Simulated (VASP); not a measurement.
# Mn (Im-3m) in VASP: notebook

Runs on Mn. Level: LDA. Tasks: single point.

Everything below comes from runs of VASP 6.6.1. Logs are shortened: lines on timing, memory, paths and dates and some standing lists are left out, and cuts for length are marked.

**1. The cell of the first run**

It takes space group Im-3m (No. 229, cubic). The conventional cell has a = 2.727 Å, b = 2.727 Å, c = 2.727 Å, α = 90.00°, β = 90.00°, γ = 90.00°. Within 3.1 Å of Mn (site symmetry m-3m) lie 14 Mn at 2.36 to 2.73 Å.

**2. Single point, LDA**

Input file INCAR:

```
SYSTEM = Mn
ALGO = Normal ; EDIFF = 1E-6
ENCUT = 520 ; ISIF = 2
ISMEAR = -1 ; LASPH = .True.
LCHARG = .False. ; LREAL = .False.
LWAVE = .False. ; NBANDS = 12
NELM = 100 ; PREC = Accurate
SIGMA = 0.1
```

Input file KPOINTS:

```
k-points
0
Gamma
  15 15 15
  0 0 0
```

Input file POSCAR:

```
Mn
1.0
   -1.3632514138      1.3632514138      1.3632514138
    1.3632514138     -1.3632514138      1.3632514138
    1.3632514138      1.3632514138     -1.3632514138
Mn
1
Direct
    0.0000000000      0.0000000000      0.0000000000
```

Potentials or basis: VASP PAW LDA potentials, release 64 (Mn_pv).

Launch:

```sh
cat potpaw_LDA.64/Mn_pv/POTCAR > POTCAR
mpirun -np 1 vasp_std > vasp.out
```

OUTCAR:

```text
SYSTEM = Mn
   EDIFF = 1E-6
   ENCUT = 520
   ISIF = 2
   ISMEAR = -1
   LASPH = .True.
   LREAL = .False.
   NELM = 100
   PREC = Accurate

 ion  position               nearest neighbor table
   1  0.000  0.000  0.000-

  LATTYP: Found a body centered cubic cell.
 ALAT       =     2.7265028276

  Lattice vectors:

 A1 = (  -1.3632514138,   1.3632514138,   1.3632514138)
 A2 = (   1.3632514138,  -1.3632514138,   1.3632514138)
 A3 = (   1.3632514138,   1.3632514138,  -1.3632514138)

Analysis of symmetry for initial positions (statically):
=====================================================================
 Subroutine PRICEL returns:
 Original cell was already a primitive cell.

 Routine SETGRP: Setting up the symmetry group for a
 body centered cubic supercell.

 Subroutine GETGRP returns: Found 48 space group operations
 (whereof 48 operations were pure point group operations)
 out of a pool of 48 trial point group operations.

The static configuration has the point symmetry O_h .

Analysis of symmetry for dynamics (positions and initial velocities):
=====================================================================
 Subroutine PRICEL returns:
 Original cell was already a primitive cell.

 Routine SETGRP: Setting up the symmetry group for a
 body centered cubic supercell.

 Subroutine GETGRP returns: Found 48 space group operations
 (whereof 48 operations were pure point group operations)
 out of a pool of 48 trial point group operations.

The dynamic configuration has the point symmetry O_h .

 Subroutine INISYM returns: Found 48 space group operations
 (whereof 48 operations are pure point group operations),
 and found     1 'primitive' translations

----------------------------------------------------------------------------------------

                                     Primitive cell

  volume of cell :      10.1342

  direct lattice vectors                    reciprocal lattice vectors
    -1.363251414  1.363251414  1.363251414     0.000000000  0.366770205  0.366770205
     1.363251414 -1.363251414  1.363251414     0.366770205  0.000000000  0.366770205
     1.363251414  1.363251414 -1.363251414     0.366770205  0.366770205  0.000000000

  length of vectors
     2.361220712  2.361220712  2.361220712     0.518691398  0.518691398  0.518691398

  position of ions in fractional coordinates (direct lattice)
     0.000000000  0.000000000  0.000000000

  ion indices of the primitive-cell ions
   primitive index   ion index
                 1           1

----------------------------------------------------------------------------------------

 KPOINTS: k-points

Automatic generation of k-mesh.
 Grid dimensions read from file:
 generate k-points for:   15   15   15

 Generating k-lattice:

  Cartesian coordinates                     Fractional coordinates (reciprocal lattice)
     0.000000000  0.024451347  0.024451347     0.066666667  0.000000000  0.000000000
     0.024451347  0.000000000  0.024451347     0.000000000  0.066666667  0.000000000
     0.024451347  0.024451347  0.000000000     0.000000000  0.000000000  0.066666667

  Length of vectors
     0.034579427  0.034579427  0.034579427

  Shift w.r.t. Gamma in fractional coordinates (k-lattice)
     0.000000000  0.000000000  0.000000000

 Subroutine IBZKPT returns following result:
 ===========================================

 Found    120 irreducible k-points:

 Following reciprocal coordinates:
            Coordinates               Weight
  0.000000  0.000000  0.000000      1.000000
  0.066667  0.000000  0.000000     12.000000
  0.133333  0.000000  0.000000     12.000000
  0.200000  0.000000  0.000000     12.000000
  0.266667  0.000000  0.000000     12.000000
  0.333333  0.000000  0.000000     12.000000
[... 16 lines left out ...]
  0.333333  0.200000  0.000000     48.000000
  0.400000  0.200000 -0.000000     24.000000
 [... further k-points ...]
   k-points           NKPTS =    120   k-points in BZ     NKDIM =    120   number of bands    NBANDS=     12
   number of dos      NEDOS =    301   number of ions     NIONS =      1
   total plane-waves  NPLWV =   5832
   dimension x,y,z NGX =    18 NGY =   18 NGZ =   18
   dimension x,y,z NGXF=    36 NGYF=   36 NGZF=   36
   ions per type =               1
   NGX,Y,Z   is equivalent  to a cutoff of  12.67, 12.67, 12.67 a.u.
   NGXF,Y,Z  is equivalent  to a cutoff of  25.35, 25.35, 25.35 a.u.
 SYSTEM =  Mn
   PREC   = accura    normal or accurate (medium, high low for compatibility)
   ISTART =      0    job   : 0-new  1-cont  2-samecut
   ICHARG =      2    charge: 1-file 2-atom 10-const
   ISPIN  =      1    spin polarized calculation?
   LNONCOLLINEAR =      F non collinear calculations
   LSORBIT =      F    spin-orbit coupling
   LASPH  =      T    aspherical Exc in radial PAW
   ENCUT  =  520.0 eV  38.22 Ry    6.18 a.u.   4.39  4.39  4.39*2*pi/ulx,y,z
   NELM   =    100;   NELMIN=  2; NELMDL= -5     # of ELM steps
   EDIFF  = 0.1E-05   stopping-criterion for ELM
   LREAL  =      F    real-space projection
   EDIFFG = 0.1E-04   stopping-criterion for IOM
   NSW    =      0    number of steps for IOM
   IBRION =     -1    ionic relax: 0-MD 1-quasi-New 2-CG
   NFREE  =      0    steps in history (QN), initial steepest desc. (CG)
   ISIF   =      2    stress and relaxation
   ISYM   =      2    0-nonsym 1-usesym 2-fastsym
   POTIM  = 0.5000    time-step for ionic-motion
   TEBEG  =    0.0;   TEEND  =   0.0 temperature during run
   PSTRESS=    0.0 pullay stress
   NELECT =      13.0000    total number of electrons
   NUPDOWN=      -1.0000    fix difference up-down
   EMIN   =  10.00;   EMAX   =-10.00  energy-range for DOS
   EFERMI =   0.00;   METHOD = LEGACY
   ISMEAR =    -1;   SIGMA  =   0.10  broadening in eV -4-tet -1-fermi 0-gaus
   EFERMI_NEDOS =   21; number of points for ismear=-14 and -15
   IALGO  =     38    algorithm
   IMIX   =      4    mixing-type and parameters
     AMIX     =   0.40;   BMIX     =  1.00
     AMIX_MAG =   1.60;   BMIX_MAG =  1.00
  volume/ion in A,a.u.               =      10.13        68.39
  Fermi-wavevector in a.u.,A,eV,Ry     =   1.778798  3.361441 43.050503  3.164123
  Thomas-Fermi vector in A             =   2.843919
   LORBIT       =      0    0 simple, 1 ext, 2 COOP (PROOUT), +10 PAW based schemes
   GGA     = CA    functional components
   LHFCALC =     F    Hartree Fock is set to
   AEXX    =    0.0000 exact exchange contribution
   IVDW    =     0    specifies the selected vdW correction
   LEPSILON=     F    determine dielectric tensor
   LRPA    =     F    only Hartree local field effects (RPA)
 non-spin polarized calculation
  energy-cutoff  :      520.00
  volume of cell :       10.13
 maximum number of plane-waves:       281
 NGX is ok and might be reduce to    18
   NGX =  9   NGY =  9   NGZ =  9

 number of electron      12.9999988 magnetization

 Free energy of the ion-electron system (eV)
  ---------------------------------------------------
  ext. energy  EPLUGINS =         0.00000000
  ---------------------------------------------------
  free energy    TOTEN  =       -10.04874698 eV

  energy without entropy =       -9.97923526  energy(sigma->0) =      -10.01399112

 E-fermi :  11.5226     XC(G=0): -14.7373

 val. band max:       11.5200894405   @ k =  -0.3333   0.3333   0.0667
 cond. band min:      11.5381425571   @ k =   0.2667   0.1333   0.0000
 fundamental gap:      0.0180531166
 Fermi energy:        11.5226323686

 k-point     1 :       0.0000    0.0000    0.0000
  band No.  band energies     occupation
      1     -36.0211      2.00000
      2     -36.0211      2.00000
      3     -36.0211      2.00000
      4       2.6698      2.00000
      5       9.8064      2.00000
      6       9.8064      2.00000
      7       9.8064      2.00000
      8      11.8543      0.07001
      9      11.8543      0.07001
     10      35.7787      0.00000
     11      35.7787      0.00000
     12      35.7787      0.00000

 k-point     2 :       0.0667    0.0000    0.0000
  band No.  band energies     occupation
      1     -36.0640      2.00000
      2     -36.0343      2.00000
      3     -36.0214      2.00000
      4       2.8793      2.00000
      5       9.7297      2.00000
      6       9.7951      2.00000
      7       9.9443      2.00000
      8      11.7712      0.15379
      9      11.8600      0.06627
     10      35.2040      0.00000
     11      35.6945      0.00000
     12      35.9018      0.00000

 k-point     3 :       0.1333    0.0000    0.0000
  band No.  band energies     occupation
      1     -36.1841      2.00000
      2     -36.0716      2.00000
      3     -36.0221      2.00000
      4       3.4816      2.00000
      5       9.5176      2.00000
      6       9.7327      2.00000
      7      10.3443      1.99998
      8      11.5998      0.63236
      9      11.8800      0.05458
     10      33.6305      0.00000
     11      35.2262      0.00000
     12      36.2319      0.00000

 k-point     4 :       0.2000    0.0000    0.0000
  band No.  band energies     occupation
      1     -36.3587      2.00000
      2     -36.1261      2.00000
      3     -36.0232      2.00000
      4       4.3837      2.00000
      5       9.2165      2.00000
      6       9.5959      2.00000
      7      10.9648      1.99247
      8      11.5059      1.08355
      9      11.9204      0.03677
     10      31.3214      0.00000
     11      34.1531      0.00000
     12      36.6700      0.00000

 k-point     5 :       0.2667    0.0000    0.0000
  band No.  band energies     occupation
      1     -36.5557      2.00000
      2     -36.1883      2.00000
      3     -36.0244      2.00000
      4       5.3658      2.00000
      5       8.8861      2.00000
      6       9.5599      2.00000
      7      11.5636      0.79796
      8      11.7319      0.21963
      9      11.9836      0.01971
     10      28.6062      0.00000
     11      32.7785      0.00000
     12      37.1070      0.00000

 k-point     6 :       0.3333    0.0000    0.0000
  band No.  band energies     occupation
      1     -36.7409      2.00000
      2     -36.2474      2.00000
      3     -36.0257      2.00000
      4       6.0349      2.00000
      5       8.5840      2.00000
      6      10.0386      2.00000
      7      11.7137      0.25782
      8      12.0619      0.00906
      9      12.5340      0.00008
     10      25.8368      0.00000
     11      31.4995      0.00000
     12      36.5324      0.00000

 k-point     7 :       0.4000    0.0000    0.0000
  band No.  band energies     occupation
      1     -36.8836      2.00000
      2     -36.2933      2.00000
      3     -36.0266      2.00000
      4       6.2239      2.00000
      5       8.3564      2.00000
      6      11.0955      1.97245
      7      11.8843      0.05232
      8      12.1362      0.00432
      9      13.2207      0.00000
     10      23.3740      0.00000
     11      30.5466      0.00000
     12      35.0217      0.00000

 k-point     8 :       0.4667    0.0000    0.0000
  band No.  band energies     occupation
      1     -36.9609      2.00000
      2     -36.3183      2.00000
      3     -36.0272      2.00000
      4       6.2146      2.00000
      5       8.2348      2.00000
      6      11.8359      0.08356
      7      12.1821      0.00273
      8      12.2259      0.00176
      9      13.6244      0.00000
     10      21.7638      0.00000
     11      30.0418      0.00000
     12      34.2048      0.00000
[... 166 lines left out ...]
 k-point    20 :       0.4000    0.1333    0.0000
  band No.  band energies     occupation
      1     -36.9090      2.00000
      2     -36.3706      2.00000
      3     -36.0808      2.00000
      4       6.6660      2.00000
      5       8.3093      2.00000
      6      10.4273      1.99996
      7      11.8067      0.11029
      8      12.5799      0.00005
      9      15.3927      0.00000
     10      21.7769      0.00000
     11      28.3356      0.00000
     12      32.7336      0.00000

 k-point    21 :       0.2000    0.2000    0.0000
  band No.  band energies     occupation
      1     -36.7068      2.00000
      2     -36.2747      2.00000
      3     -36.0950      2.00000
      4       6.6781      2.00000
      5       8.5996      2.00000
      6       9.0192      2.00000
      7      11.4373      1.40258
      8      12.2557      0.00131
      9      13.4957      0.00000
     10      27.3627      0.00000
     11      28.3122      0.00000
     12      34.6769      0.00000

 k-point    22 :       0.2667    0.2000    0.0000
  band No.  band energies     occupation
      1     -36.7892      2.00000
      2     -36.3606      2.00000
      3     -36.1076      2.00000
      4       7.1289      2.00000
      5       8.4060      2.00000
      6       9.2138      2.00000
      7      11.6006      0.62884
      8      12.3476      0.00052
      9      14.7996      0.00000
     10      24.9842      0.00000
     11      27.0287      0.00000
     12      33.5779      0.00000

 k-point    23 :       0.3333    0.2000    0.0000
  band No.  band energies     occupation
      1     -36.8372      2.00000
      2     -36.4287      2.00000
      3     -36.1137      2.00000
      4       7.1660      2.00000
      5       8.3516      2.00000
      6       9.5525      2.00000
      7      11.7716      0.15316
      8      12.4442      0.00020
      9      16.1891      0.00000
     10      22.6398      0.00000
     11      26.3661      0.00000
     12      32.8885      0.00000

 k-point    24 :       0.4000    0.2000   -0.0000
  band No.  band energies     occupation
      1     -36.8525      2.00000
      2     -36.4546      2.00000
      3     -36.1155      2.00000
      4       7.1348      2.00000
      5       8.3403      2.00000
      6       9.7048      2.00000
      7      11.8342      0.08494
      8      12.5047      0.00011
      9      16.9959      0.00000
     10      21.4834      0.00000
     11      26.1363      0.00000
     12      32.6521      0.00000

 [... further k-points ...]
[... 5 lines left out ...]
  --------------------------------------------------------------------------------------
  -------------------------------------------------------------------------------------
  Total        0.0239688      0.0239688      0.0239688      0.0000000     -0.0000000      0.0000000
  in kB        3.7893953      3.7893953      3.7893953      0.0000000     -0.0000000      0.0000000
  external PRESSURE =       3.7893953 kB  Pullay stress =       0.0000000 kB

 VOLUME and BASIS-vectors are now :
 -----------------------------------------------------------------------------
  energy-cutoff  :      520.00
  volume of cell :       10.13
      direct lattice vectors                 reciprocal lattice vectors
    -1.363251414  1.363251414  1.363251414     0.000000000  0.366770205  0.366770205
     1.363251414 -1.363251414  1.363251414     0.366770205  0.000000000  0.366770205
     1.363251414  1.363251414 -1.363251414     0.366770205  0.366770205  0.000000000

 POSITION                                       TOTAL-FORCE (eV/Angst)
 -----------------------------------------------------------------------------------
      0.00000      0.00000      0.00000        -0.000000      0.000000      0.000000
 -----------------------------------------------------------------------------------
    total drift:                                0.000000     -0.000000      0.000000

  FREE ENERGIE OF THE ION-ELECTRON SYSTEM (eV)
  ---------------------------------------------------
  free  energy   TOTEN  =       -10.0487469792 eV

  energy  without entropy=       -9.9792352642  energy(sigma->0) =      -10.01399112
```

It took 11 s on 1 thread of AMD EPYC 7R13, shared host; peak memory 0.09 GiB.

Results:

```
Free energy : -10.0487 eV
Pressure    : 0.4 GPa
```

Caveat: the run has no spin polarisation. Spin polarisation is off, so any magnetic state and its effect on volume and gap are missing.

**3. Single point, LDA (volume scaled by 0.88)**

Input file INCAR:

```
PREC = Accurate ; ENCUT = 520
EDIFF = 1E-6 ; ISMEAR = -1
SIGMA = 0.1 ; LREAL = F
LASPH = T ; NELM = 100
ALGO = Normal ; ISIF = 2
LWAVE = F ; LCHARG = F
NBANDS = 12
```

Input file KPOINTS:

```
Automatic mesh
0
Gamma
  18 18 18
```

Input file POSCAR:

```
Mn
1.0
   -1.3063819788      1.3063819788      1.3063819788
    1.3063819788     -1.3063819788      1.3063819788
    1.3063819788      1.3063819788     -1.3063819788
Mn
1
Direct
    0.0000000000      0.0000000000      0.0000000000
```

Potentials or basis: VASP PAW LDA potentials, release 64 (Mn_pv).

Launch:

```sh
cat potpaw_LDA.64/Mn_pv/POTCAR > POTCAR
mpirun -np 1 vasp_std > vasp.out
```

Wall time 18 s (1 thread of AMD EPYC 7R13, shared host); peak memory 0.1 GiB.

It converged, with:

* Free energy: -9.8576 eV
* Pressure: 56.3 GPa

Levels at points of the mesh, in eV from the Fermi level:
| k point | band 4 | band 5 | band 6 | band 7 | band 8 | band 9 |
| --- | --- | --- | --- | --- | --- | --- |
| (0.00, 0.00, 0.00) | -9.45 | -2.06 | -2.06 | -2.06 | 0.38 | 0.38 |
| (0.50, 0.00, 0.00) | -6.19 | -3.97 | 0.43 | 0.80 | 1.11 | 2.58 |
| (0.50, 0.50, 0.50) | -6.30 | -6.30 | 2.09 | 2.09 | 2.09 | 12.34 |

Caveat: the run has no spin polarisation.

[end of part 1 of 2]
